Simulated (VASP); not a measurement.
# Li3Cl2 in VASP: notebook, part 2 of 2

VASP 6.6.1. Earlier steps stand in the parts before.

## (4) Single point, PBE

This run uses another cell than the first one, of 19.30 Å³/atom.

Contents of INCAR:

```
PREC     = Accurate       # precision mode
ENCUT    = 520            # plane-wave cutoff, eV
EDIFF    = 1E-6           # SCF threshold, eV
ISMEAR   = 0              # smearing method
SIGMA    = 0.1            # smearing width, eV
LREAL    = F              # projectors in reciprocal space
LASPH    = T              # aspherical terms in the spheres
NELM     = 60             # most SCF steps
ALGO     = Normal         # electronic algorithm
ISIF     = 2              # what is computed and relaxed
LWAVE    = F              # write WAVECAR
LCHARG   = F              # write CHGCAR
GGA      = PE             # functional
NBANDS   = 20             # bands
```

Contents of KPOINTS:

```
Automatic mesh
0
Gamma
  6 6 4
```

Contents of POSCAR:

```
Li3Cl2
1.0
    3.5539523213      0.0001262451     -0.0021246089
   -1.7767943182      3.0761611049     -0.0091100746
   -0.0048342327     -0.0289391457      8.8276585333
Li Cl
3 2
Direct
    0.0004082486      0.0002332967      0.0000050072
    0.3296829682      0.6611846126      0.6610586838
    0.6700802890      0.3387166710      0.3389531531
    0.3351734870      0.6695707603      0.1712062565
    0.6646550072      0.3302946596      0.8287768993
```

Potentials or basis: VASP PAW PBE potentials, release 64 (Li_sv, Cl).

Launch:

```bash
cat potpaw_PBE.64/Li_sv/POTCAR potpaw_PBE.64/Cl/POTCAR > POTCAR
mpirun -np 1 vasp_std > vasp.out
```

OUTCAR:

```text
PREC = Accurate
   ENCUT = 520
   EDIFF = 1E-6
   ISMEAR = 0
   LREAL = F
   LASPH = T
   NELM = 60
   ISIF = 2
   GGA = PE

 ion  position               nearest neighbor table
   1  0.000  0.000  0.000-   4 2.55   5 2.55   5 2.55   4 2.55   5 2.55   4 2.55
   2  0.330  0.661  0.661-   5 2.53   5 2.53   5 2.53
   3  0.670  0.339  0.339-   4 2.53   4 2.53   4 2.53
   4  0.335  0.670  0.171-   3 2.53   3 2.53   3 2.53   1 2.55   1 2.55   1 2.55
   5  0.665  0.330  0.829-   2 2.53   2 2.53   2 2.53   1 2.55   1 2.55   1 2.55
[... 761 lines left out ...]
  --------------------------------------------------------------------------------------
  -------------------------------------------------------------------------------------
  Total       -0.0410038     -0.0428116     -0.0136657      0.0000593      0.0126361      0.0023874
  in kB       -0.6807142     -0.7107253     -0.2268677      0.0009844      0.2097743      0.0396339
  external PRESSURE =      -0.5394358 kB  Pullay stress =       0.0000000 kB

 VOLUME and BASIS-vectors are now :
 -----------------------------------------------------------------------------
  energy-cutoff  :      520.00
  volume of cell :       96.51
      direct lattice vectors                 reciprocal lattice vectors
     3.553952321  0.000126245 -0.002124609     0.281371513  0.162522555  0.000686873
    -1.776794318  3.076161105 -0.009110075    -0.000010910  0.325077357  0.001065674
    -0.004834233 -0.028939146  8.827658533     0.000067708  0.000374593  0.113281587

 POSITION                                       TOTAL-FORCE (eV/Angst)
 -----------------------------------------------------------------------------------
      0.00104      0.00072      0.00004        -0.001113     -0.000822     -0.000128
     -0.00631      2.01482      5.82888         0.000589      0.001424     -0.008743
      1.77796      1.03222      2.98765        -0.000275     -0.001378      0.008582
      0.00067      2.05480      1.50454         0.000332     -0.000144     -0.011376
      1.77128      0.99214      7.31174         0.000467      0.000920      0.011664
 -----------------------------------------------------------------------------------
    total drift:                                0.000039     -0.000002     -0.000002

  FREE ENERGIE OF THE ION-ELECTRON SYSTEM (eV)
  ---------------------------------------------------
  free  energy   TOTEN  =       -16.2759406489 eV

  energy  without entropy=      -16.2715686045  energy(sigma->0) =      -16.27375463
```

OSZICAR:

```text
N       E                     dE             d eps       ncg     rms          rms(c)
DAV:   1     0.146894020111E+03    0.14689E+03   -0.91221E+03  3040   0.107E+03
DAV:   2     0.173429555702E+01   -0.14516E+03   -0.13807E+03  3792   0.243E+02
DAV:   3    -0.154005379318E+02   -0.17135E+02   -0.17056E+02  5048   0.691E+01
DAV:   4    -0.163469966899E+02   -0.94646E+00   -0.94083E+00  4700   0.170E+01
DAV:   5    -0.164050150716E+02   -0.58018E-01   -0.58007E-01  4804   0.339E+00    0.406E+00
DAV:   6    -0.162635779433E+02    0.14144E+00   -0.29789E-01  4216   0.247E+00    0.275E+00
DAV:   7    -0.162691935523E+02   -0.56156E-02   -0.14630E-01  4820   0.167E+00    0.120E+00
DAV:   8    -0.162756229973E+02   -0.64294E-02   -0.25750E-02  4024   0.899E-01    0.172E-01
DAV:   9    -0.162756815525E+02   -0.58555E-04   -0.13800E-03  4896   0.205E-01    0.650E-02
DAV:  10    -0.162759380869E+02   -0.25653E-03   -0.41685E-04  3572   0.129E-01    0.347E-02
DAV:  11    -0.162759409279E+02   -0.28410E-05   -0.27858E-05  4692   0.326E-02    0.856E-03
DAV:  12    -0.162759406489E+02    0.27903E-06   -0.27254E-06  4332   0.946E-03
   1 F= -.16275941E+02 E0= -.16273755E+02  d E =-.437204E-02
```

stdout:

```text
POSCAR found type information on POSCAR LiCl
 POSCAR found :  2 types and       5 ions
 scaLAPACK will be used
 LDA part: xc-table for (Slater+PW92), standard interpolation
 POSCAR, INCAR and KPOINTS ok, starting setup
 FFT: planning ... GRIDC
 FFT: planning ... GRID_SOFT
 FFT: planning ... GRID
 WAVECAR not read
 entering main loop
```

Run time: 2.4 min. Hardware: 1 thread of Intel Xeon 8259CL, shared host; peak memory 0.28 GiB.

Results:

```
Free energy            : -16.2759 eV
Largest force          : 0.012 eV/Å
Band gap on the k mesh : zero (an odd number of electrons rules out a gap without spin polarisation)
```

Forces in eV/Å, atoms in the order of the input:
```
Li  -0.001 -0.001  0.000
Li   0.001  0.001 -0.009
Li   0.000 -0.001  0.009
Cl   0.000  0.000 -0.011
Cl   0.000  0.001  0.012
```

Caveat: the cutoff is under 1.25 times the usual one of these potentials, so pressure, stress and relaxed cells hold a basis-set (Pulay) error.

## (5) Single point, PBE

Contents of INCAR:

```
PREC = Accurate
ENCUT = 520
EDIFF = 1E-7
ISMEAR = 0
SIGMA = 0.1
LREAL = False
LASPH = True
NELM = 60
ALGO = Normal
ISIF = 2
LWAVE = False
LCHARG = False
GGA = PE
NBANDS = 20
```

Contents of KPOINTS:

```
Automatic mesh
0
Gamma
  12 12 6
```

Contents of POSCAR:

```
Li3Cl2
1.0
    3.5566463583      0.0000000000      0.0000000000
   -1.7783231791      3.0801460986      0.0000000000
    0.0000000000      0.0000000000      8.8407661929
Li Cl
3 2
Direct
    0.0000000000      0.0000000000      0.0000000000
    0.3333333333      0.6666666667      0.6610423684
    0.6666666667      0.3333333333      0.3389576316
    0.3333333333      0.6666666667      0.1708943496
    0.6666666667      0.3333333333      0.8291056504
```

Launch:

```bash
cat potpaw_PBE.64/Li_sv/POTCAR potpaw_PBE.64/Cl/POTCAR > POTCAR
mpirun -np 1 vasp_std > vasp.out
```

Wall time 3.7 min (1 thread of Intel Xeon 8259CL, shared host); peak memory 0.31 GiB.

The run converged. Its results:

```yaml
Free_energy: -16.2539 eV
Band_gap_on_the_k_mesh: zero (an odd number of electrons rules out a gap without spin polarisation)
```

Levels at points of the mesh, in eV from the Fermi level:
```csv
k point,band 10,band 11,band 12,band 13,band 14,band 15
"(0.00, 0.00, 0.00)",-4.53,-4.53,-1.79,2.47,2.67,4.13
"(0.50, 0.00, 0.00)",-5.40,-5.01,1.10,1.52,2.76,3.71
"(0.00, 0.00, 0.50)",-4.54,-4.54,-1.50,1.83,2.65,4.79
"(0.50, 0.00, 0.50)",-5.40,-5.02,0.71,1.74,3.32,3.72
```

Caveat: the cutoff is under 1.25 times the usual one of these potentials, so pressure, stress and relaxed cells hold a basis-set (Pulay) error.

## (6) Relaxation of cell and atoms, PBE

Contents of INCAR:

```
SYSTEM = Li3Cl2
PREC     = Accurate       ! precision mode
ENCUT    = 600            ! plane-wave cutoff, eV
EDIFF    = 1E-6           ! SCF threshold, eV
ISMEAR   = 0              ! smearing method
SIGMA    = 0.1            ! smearing width, eV
LREAL    = .FALSE.        ! projectors in reciprocal space
LASPH    = .TRUE.         ! aspherical terms in the spheres
NELM     = 100            ! most SCF steps
ALGO     = Normal         ! electronic algorithm
ISIF     = 3              ! what is computed and relaxed
LWAVE    = .FALSE.        ! write WAVECAR
LCHARG   = .FALSE.        ! write CHGCAR
GGA      = PE             ! functional
IBRION   = 2              ! ionic algorithm
NSW      = 100            ! ionic steps
EDIFFG   = -0.01          ! ionic threshold
```

Contents of KPOINTS:

```
regular mesh
0
G
  12 12 4
  0 0 0
```

POSCAR is that of step 5.

Potentials or basis: VASP PAW PBE potentials, release 64 (Li_sv, Cl).

Launch:

```bash
cat potpaw_PBE.64/Li_sv/POTCAR potpaw_PBE.64/Cl/POTCAR > POTCAR
mpirun -np 1 vasp_std > vasp.out
```

OUTCAR:

```text
SYSTEM = Li3Cl2
   PREC = Accurate
   ENCUT = 600
   EDIFF = 1E-6
   ISMEAR = 0
   LREAL = .FALSE.
   LASPH = .TRUE.
   NELM = 100
   ISIF = 3
   GGA = PE
   IBRION = 2
   NSW = 100
   EDIFFG = -0.01

 ion  position               nearest neighbor table
   1  0.000  0.000  0.000-   4 2.55   5 2.55   5 2.55   4 2.55   5 2.55   4 2.55
   2  0.333  0.667  0.661-   5 2.53   5 2.53   5 2.53
   3  0.667  0.333  0.339-   4 2.53   4 2.53   4 2.53
   4  0.333  0.667  0.171-   3 2.53   3 2.53   3 2.53   1 2.55   1 2.55   1 2.55
   5  0.667  0.333  0.829-   2 2.53   2 2.53   2 2.53   1 2.55   1 2.55   1 2.55

  LATTYP: Found a hexagonal cell.
 ALAT       =     3.5566463583
 C/A-ratio  =     2.4857029073

  Lattice vectors:

 A1 = (   3.5566463583,   0.0000000000,   0.0000000000)
 A2 = (  -1.7783231791,   3.0801460986,   0.0000000000)
 A3 = (   0.0000000000,   0.0000000000,   8.8407661929)

Analysis of symmetry for initial positions (statically):
=====================================================================
 Subroutine PRICEL returns:
 Original cell was already a primitive cell.

 Routine SETGRP: Setting up the symmetry group for a
 hexagonal supercell.

 Subroutine GETGRP returns: Found 12 space group operations
 (whereof 12 operations were pure point group operations)
 out of a pool of 24 trial point group operations.

The static configuration has the point symmetry D_3d.

Analysis of symmetry for dynamics (positions and initial velocities):
=====================================================================
 Subroutine PRICEL returns:
 Original cell was already a primitive cell.

 Routine SETGRP: Setting up the symmetry group for a
 hexagonal supercell.

 Subroutine GETGRP returns: Found 12 space group operations
 (whereof 12 operations were pure point group operations)
 out of a pool of 24 trial point group operations.

The dynamic configuration has the point symmetry D_3d.

 Subroutine INISYM returns: Found 12 space group operations
 (whereof 12 operations are pure point group operations),
 and found     1 'primitive' translations

----------------------------------------------------------------------------------------

                                     Primitive cell

  volume of cell :      96.8505

  direct lattice vectors                    reciprocal lattice vectors
     3.556646358  0.000000000  0.000000000     0.281163742  0.162329962  0.000000000
    -1.778323179  3.080146099  0.000000000     0.000000000  0.324659925  0.000000000
     0.000000000  0.000000000  8.840766193     0.000000000  0.000000000  0.113112368

  length of vectors
     3.556646358  3.556646358  8.840766193     0.324659925  0.324659925  0.113112368

  position of ions in fractional coordinates (direct lattice)
     0.000000000  0.000000000  0.000000000
     0.333333333  0.666666667  0.661042368
     0.666666667  0.333333333  0.338957632
     0.333333333  0.666666667  0.170894350
     0.666666667  0.333333333  0.829105650

  ion indices of the primitive-cell ions
   primitive index   ion index
                 1           1
                 2           2
                 3           3
                 4           4
                 5           5

----------------------------------------------------------------------------------------

 KPOINTS: regular mesh

Automatic generation of k-mesh.
[... 62 lines left out ...]
   LSORBIT =      F    spin-orbit coupling
   LASPH  =      T    aspherical Exc in radial PAW
   ENCUT  =  600.0 eV  44.10 Ry    6.64 a.u.   7.10  7.10 17.66*2*pi/ulx,y,z
   NELM   =    100;   NELMIN=  2; NELMDL= -5     # of ELM steps
   EDIFF  = 0.1E-05   stopping-criterion for ELM
   LREAL  =      F    real-space projection
   EDIFFG = -.1E-01   stopping-criterion for IOM
   NSW    =    100    number of steps for IOM
   IBRION =      2    ionic relax: 0-MD 1-quasi-New 2-CG
   NFREE  =      1    steps in history (QN), initial steepest desc. (CG)
   ISIF   =      3    stress and relaxation
   ISYM   =      2    0-nonsym 1-usesym 2-fastsym
   POTIM  = 0.5000    time-step for ionic-motion
   TEBEG  =    0.0;   TEEND  =   0.0 temperature during run
   PSTRESS=    0.0 pullay stress
   NELECT =      23.0000    total number of electrons
   NUPDOWN=      -1.0000    fix difference up-down
   EMIN   =  10.00;   EMAX   =-10.00  energy-range for DOS
   EFERMI =   0.00;   METHOD = LEGACY
   ISMEAR =     0;   SIGMA  =   0.10  broadening in eV -4-tet -1-fermi 0-gaus
   EFERMI_NEDOS =   21; number of points for ismear=-14 and -15
   IALGO  =     38    algorithm
   IMIX   =      4    mixing-type and parameters
     AMIX     =   0.40;   BMIX     =  1.00
     AMIX_MAG =   1.60;   BMIX_MAG =  1.00
  volume/ion in A,a.u.               =      19.37       130.72
  Fermi-wavevector in a.u.,A,eV,Ry     =   1.013795  1.915795 13.983800  1.027780
  Thomas-Fermi vector in A             =   2.146985
   LORBIT       =      0    0 simple, 1 ext, 2 COOP (PROOUT), +10 PAW based schemes
   GGA     = PE    functional components
   LHFCALC =     F    Hartree Fock is set to
   AEXX    =    0.0000 exact exchange contribution
   IVDW    =     0    specifies the selected vdW correction
   LEPSILON=     F    determine dielectric tensor
   LRPA    =     F    only Hartree local field effects (RPA)
 conjugate gradient relaxation of ions
 non-spin polarized calculation
 Gauss-broadening in eV      SIGMA  =   0.10
  energy-cutoff  :      600.00
  volume of cell :       96.85
 maximum number of plane-waves:      3267
   NGX = 15   NGY = 15   NGZ = 35

--------------------------------------- Ionic step        1  -------------------------------------------

 number of electron      23.0000005 magnetization

 Free energy of the ion-electron system (eV)
  ---------------------------------------------------
  ext. energy  EPLUGINS =         0.00000000
  ---------------------------------------------------
  free energy    TOTEN  =       -16.25295201 eV

  energy without entropy =      -16.24697046  energy(sigma->0) =      -16.24996124

------------------------ aborting loop because EDIFF is reached ----------------------------------------

  FORCE on cell =-STRESS in cart. coord.  units (eV):
  Direction    XX          YY          ZZ          XY          YZ          ZX
  --------------------------------------------------------------------------------------
  -------------------------------------------------------------------------------------
  Total       -0.0647597     -0.0647597     -0.0658915     -0.0000000      0.0000000      0.0000000
  in kB       -1.0713060     -1.0713060     -1.0900296     -0.0000000      0.0000000      0.0000000
  external PRESSURE =      -1.0775472 kB  Pullay stress =       0.0000000 kB
[... 104 lines left out ...]
--------------------------------------- Ionic step        4  -------------------------------------------

 number of electron      23.0000004 magnetization

 Free energy of the ion-electron system (eV)
  ---------------------------------------------------
  ext. energy  EPLUGINS =         0.00000000
  ---------------------------------------------------
  free energy    TOTEN  =       -16.25308099 eV

  energy without entropy =      -16.24710172  energy(sigma->0) =      -16.25009136

 E-fermi :   3.6068     XC(G=0):  -7.9707

 val. band max:        3.6029514817   @ k =   0.3333   0.0833   0.2500
 cond. band min:       3.6811312732   @ k =   0.3333   0.0833   0.5000
 fundamental gap:      0.0781797915
 Fermi energy:         3.6068000447

 k-point     1 :       0.0000    0.0000    0.0000
  band No.  band energies     occupation
      1     -44.4305      2.00000
      2     -44.1616      2.00000
      3     -44.1600      2.00000
      4     -14.3125      2.00000
      5     -14.0448      2.00000
      6      -3.4084      2.00000
      7      -1.9966      2.00000
      8      -1.0444      2.00000
      9      -1.0444      2.00000
     10      -0.9310      2.00000
     11      -0.9310      2.00000
     12       1.8156      2.00000
     13       6.0886      0.00000
     14       6.2980      0.00000
[... 401 lines left out ...]
      2     -44.1609      2.00000
      3     -44.1597      2.00000
      4     -14.1901      2.00000
      5     -13.9420      2.00000
      6      -3.2357      2.00000
      7      -2.1496      2.00000
      8      -1.7652      2.00000
      9      -1.6357      2.00000
     10      -1.2753      2.00000
     11      -1.0410      2.00000
     12       2.3221      2.00000
     13       6.2198      0.00000
     14       7.2496      0.00000
     15       8.3813      0.00000

 [... further k-points ...]

------------------------ aborting loop because EDIFF is reached ----------------------------------------

  FORCE on cell =-STRESS in cart. coord.  units (eV):
  Direction    XX          YY          ZZ          XY          YZ          ZX
  --------------------------------------------------------------------------------------
  -------------------------------------------------------------------------------------
  Total        0.0079350      0.0079350      0.0128409      0.0000000     -0.0000000      0.0000000
  in kB        0.1319005      0.1319005      0.2134492      0.0000000     -0.0000000      0.0000000
  external PRESSURE =       0.1590834 kB  Pullay stress =       0.0000000 kB
[... 20 lines left out ...]
  FREE ENERGIE OF THE ION-ELECTRON SYSTEM (eV)
  ---------------------------------------------------
  free  energy   TOTEN  =       -16.2530809895 eV

  energy  without entropy=      -16.2471017240  energy(sigma->0) =      -16.25009136

 reached required accuracy - stopping structural energy minimisation
```

Wall time 3.9 min (1 thread of Intel Xeon 8259CL, shared host); peak memory 0.29 GiB.

Results:

| Quantity | Value |
| --- | --- |
| Free energy | -16.2531 eV |
| Relaxed volume | 19.28 Å³/atom |
| Relaxed cell | a = 3.551 Å, b = 3.551 Å, c = 8.826 Å, α = 90.00°, β = 90.00°, γ = 120.00° |
| Space group after relaxing (to 0.1 Å) | P-3m1 (No. 164) |
| Energy gained by relaxing | 0.0 meV/atom |
| Ionic steps | 4 |
| Pressure after relaxing | 0.0 GPa |
| Largest force after relaxing | 0.007 eV/Å |
| Band gap on the k mesh | zero (an odd number of electrons rules out a gap without spin polarisation) |

Forces in eV/Å, atoms in the order of the input:
```
Li   0.000  0.000  0.000
Li   0.000  0.000 -0.007
Li   0.000  0.000  0.007
Cl   0.000  0.000  0.001
Cl   0.000  0.000 -0.001
```

Step by step:
```tsv
step	energy change (eV)	largest force (eV/Å)	pressure (GPa)	volume (Å³)
1	0.0000	0.0008	-0.11	96.85
2	-0.0001	0.0034	-0.08	96.67
3	0.0000	0.0103	0.08	96.12
4	-0.0001	0.0070	0.02	96.39
```

Final structure:
```cif
data_structure
_symmetry_space_group_name_H-M 'P 1'
_symmetry_Int_Tables_number 1
_cell_length_a 3.5510
_cell_length_b 3.5510
_cell_length_c 8.8264
_cell_angle_alpha 90.000
_cell_angle_beta 90.000
_cell_angle_gamma 120.000
_cell_volume 96.39
loop_
_atom_site_label
_atom_site_type_symbol
_atom_site_fract_x
_atom_site_fract_y
_atom_site_fract_z
_atom_site_occupancy
Li1 Li 0.00000 0.00000 0.00000 1
Li2 Li 0.33333 0.66667 0.66103 1
Li3 Li 0.66667 0.33333 0.33897 1
Cl1 Cl 0.33333 0.66667 0.17089 1
Cl2 Cl 0.66667 0.33333 0.82911 1
```

Levels at points of the mesh, in eV from the Fermi level:
```
           k point  band 8  band 9  band 10  band 11  band 12  band 13  band 14  band 15
(0.00, 0.00, 0.00)   -4.65   -4.65    -4.54    -4.54    -1.79     2.48     2.69     4.14
(0.50, 0.00, 0.00)   -5.98   -5.53    -5.41    -5.02     1.10     1.53     2.76     3.71
(0.00, 0.00, 0.50)   -4.65   -4.65    -4.54    -4.54    -1.51     1.85     2.66     4.80
(0.50, 0.00, 0.50)   -5.96   -5.53    -5.41    -5.02     0.71     1.74     3.32     3.73
```

Caveat: the cutoff is under 1.25 times the usual one of these potentials, so pressure, stress and relaxed cells hold a basis-set (Pulay) error.

## (7) Summary

```tsv
task	cell	k mesh	cutoff (eV)	gap on the mesh (eV)	largest force (eV/Å)
single point	a = 3.557, b = 3.557, c = 8.841 Å, angles 90.0, 90.0, 120.0°, 5 atoms, atomic positions A	6 × 6 × 4	520	none	-
single point	a = 3.557, b = 3.557, c = 8.841 Å, angles 90.0, 90.0, 120.0°, 5 atoms, atomic positions A	12 × 12 × 4	520	none	-
single point	a = 3.554, b = 3.552, c = 8.828 Å, angles 90.3, 90.1, 120.0°, 5 atoms, atomic positions B	6 × 6 × 4	520	none	0.01
single point	a = 3.557, b = 3.557, c = 8.841 Å, angles 90.0, 90.0, 120.0°, 5 atoms, atomic positions A	12 × 12 × 6	520	none	-
relaxation of cell and atoms	relaxed from a = 3.557, b = 3.557, c = 8.841 Å, angles 90.0, 90.0, 120.0°, 5 atoms, atomic positions A	12 × 12 × 4	600	none	0.01
```

Alike in all rows: level PBE; potentials or basis VASP PAW PBE potentials, release 64 (Li_sv, Cl); no spin polarisation; smearing gaussian 0.1 eV.

Caveats: the cutoff is under 1.25 times the usual one of these potentials, so pressure, stress and relaxed cells hold a basis-set (Pulay) error.

Absolute energies hang on the potentials; compare differences alone.

The gap in the log of VASP goes by the Fermi energy; the results here count the filled bands.